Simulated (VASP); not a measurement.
Input of a VASP 6.6.1 run:

The input INCAR:

```
ALGO = Normal
EDIFF = 1E-7
EDIFFG = -0.01
ENCUT = 500
GGA = PE
GGA_COMPAT = F
IBRION = 2
ISIF = 3
ISMEAR = 0
LASPH = T
LCHARG = F
LREAL = F
LWAVE = F
NELM = 120
NELMIN = 4
NSW = 100
PREC = Accurate
SIGMA = 0.1
```

File KPOINTS:

```
k-points
0
Gamma
  10 10 4
```

POSCAR

```
Bi2Se3
1.0
    3.9514749247      0.0000000000      0.0000000000
    0.0000000000      3.9514749247      0.0000000000
    0.0000000000      0.0000000000      9.2454100952
Bi Se
2 3
Direct
    0.5000000000      0.5000000000      0.5397504773
    0.0000000000      0.0000000000      0.7561959514
    0.0000000000      0.0000000000      0.4214902724
    0.5000000000      0.0000000000      0.0457827644
    0.0000000000      0.5000000000      0.0457827644
```

Potentials or basis: VASP PAW PBE potentials, release 64 (Bi_d, Se).

Launch:

```bash
$ cat potpaw_PBE.64/Bi_d/POTCAR potpaw_PBE.64/Se/POTCAR > POTCAR
$ mpirun -np 1 vasp_std > vasp.out
```

Task: Estimate the relaxed cell.

Result: a = 4.003 Å, b = 4.003 Å, c = 9.147 Å, α = 90.00°, β = 90.00°, γ = 90.00°.

Task: What does it give for the relaxed volume?

Result: 29.31 Å³/atom.

Task: Estimate the space group after relaxing (to 0.1 Å).

Result: P4mm (No. 99).

Task: What does it give for the band gap on the k mesh?

Result: Zero (bands 24 and 25 overlap by 1.47 eV).

Step by step:
| step | energy change (eV) | largest force (eV/Å) | pressure (GPa) | volume (Å³) |
| --- | --- | --- | --- | --- |
| 1 | 0.0000 | 0.2621 | 0.02 | 144.36 |
| 2 | -0.0091 | 0.2478 | -0.12 | 144.42 |
| 3 | -0.0185 | 0.2686 | -0.39 | 144.53 |
| 4 | -0.0246 | 0.2307 | -0.02 | 143.59 |
| 5 | -0.0273 | 0.1725 | 0.43 | 142.55 |
| 6 | -0.0333 | 0.0931 | 0.24 | 143.19 |
| 7 | -0.0366 | 0.0724 | 0.02 | 144.14 |
| 8 | -0.0366 | 0.0774 | 0.00 | 144.20 |
| 9 | -0.0370 | 0.0591 | 0.02 | 144.26 |
| 10 | -0.0374 | 0.0257 | 0.06 | 144.37 |
| 11 | -0.0374 | 0.0228 | 0.07 | 144.42 |
| 12 | -0.0375 | 0.0247 | -0.08 | 144.90 |
| 13 | -0.0375 | 0.0234 | -0.04 | 144.78 |
| 14 | -0.0377 | 0.0199 | -0.01 | 144.82 |
| 15 | -0.0378 | 0.0148 | 0.02 | 144.88 |
| 16 | -0.0380 | 0.0118 | 0.02 | 145.03 |
| 17 | -0.0383 | 0.0125 | 0.02 | 145.35 |
| 18 | -0.0383 | 0.0390 | 0.02 | 145.98 |
| 19 | -0.0384 | 0.0273 | 0.02 | 145.70 |
| 20 | -0.0385 | 0.0257 | -0.03 | 146.08 |
| 21 | -0.0386 | 0.0242 | -0.09 | 146.44 |
| 22 | -0.0386 | 0.0160 | -0.06 | 146.48 |
| 23 | -0.0387 | 0.0056 | -0.02 | 146.53 |

Caveat: spin-orbit coupling is left out, which moves the levels of the heavy elements; this functional lacks dispersion, which binds layers or chains, so the pressure and a relaxed spacing across them are unreliable.

Timing: a run of the PBE cell relaxation behind this (5 atoms in its input) took 23 min of wall time on one MPI rank of Intel Xeon 6975P-C (Granite Rapids). The host was shared, so the time is rough.
